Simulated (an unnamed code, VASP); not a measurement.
# Os: VASP beside the unnamed code

POSCAR

```
Os
1.0
    2.7393806551      0.0000000000      0.0000000000
   -1.3696903275      2.3723732379      0.0000000000
    0.0000000000      0.0000000000      4.3138178725
Os
2
Direct
    0.3333333333      0.6666666667      0.2500000000
    0.6666666667      0.3333333333      0.7500000000
```

Contents of INCAR.step1:

```
PREC = Accurate
ENCUT = 620
ISMEAR = 0
SIGMA = 0.6
LREAL = F
LASPH = T
NELM = 120
NBANDS = 23
GGA = PE
ALGO = Normal
EDIFF = 1E-5
LWAVE = T
LCHARG = F
GGA_COMPAT = F
```

File INCAR.step2:

```
PREC = Accurate
ENCUT = 620
EDIFF = 1E-6
ISMEAR = 0
SIGMA = 0.6
LREAL = F
LASPH = T
NELM = 120
ALGO = Normal
ISIF = 2
LWAVE = F
LCHARG = F
METAGGA = R2SCAN
LMIXTAU = T
NBANDS = 23
ISTART = 1
GGA_COMPAT = F
```

KPOINTS

```
Automatic mesh
0
Gamma
  13 13 7
```

Input for the unnamed code:

```yaml
crystal:
  lattice:
    - [2.7393806551, 0.0, 0.0]
    - [-1.3696903275, 2.3723732379, 0.0]
    - [0.0, 0.0, 4.3138178725]
  atoms:
    - { symbol: Os, position: [0.3333333333, 0.6666666667, 0.25] }
    - { symbol: Os, position: [0.6666666667, 0.3333333333, 0.75] }
hamiltonian:
  xc: r2scan
  pseudopotentials:
    kind: paw
    paw:
      Os: "pseudopotentials/Os.paw"
basis:
  ecutwfc: 500
  fft_grid_basis: typed
kpoints:
  mp_grid: { grid: [13, 13, 7], shift: [0, 0, 0] }
magnetization:
  spin_polarized: false
scf:
  occupations: { method: gaussian, width: 0.6 }
  lower_state_search: "off"
output:
  stress: true
```

Alike in both runs: task single point; functional r2SCAN; k mesh 13 × 13 × 7; occupations gaussian, width 0.6 eV; no spin polarisation.

|  | VASP | unnamed code |
| --- | --- | --- |
| version | VASP 6.6.1 | unnamed code |
| potentials or method | VASP PAW PBE potentials, release 64 (Os_sv_GW) | plane waves (500 eV) with PAW, scalar-relativistic |
| plane-wave cutoff (eV) | 620 | 500 |
| valence electrons in the cell | 32 | 32 |

|  | VASP | unnamed code | unnamed code less VASP |
| --- | --- | --- | --- |
| pressure (GPa) | 0.1 | 0.8 | +0.75 |
| traceless stress, the component that is largest in VASP (GPa) | 0.80 | 0.79 | -0.005 |

VASP's potentials were made for PBE, not for r2SCAN.

Neither program's run includes spin-orbit coupling.

Run times:

- unnamed code: 2.6 s of wall time on 2 threads of an Arm Neoverse V2, started by `dft run input.yaml --threads 2 --pin off --max-ram 5120MiB --backend cpu --events-out ev --progress --plain --runs-dir out`.

Each time is that of a single run on a host shared with other jobs, which can slow it. A run may also have computed things that aren't shown. The unnamed code was a development build.
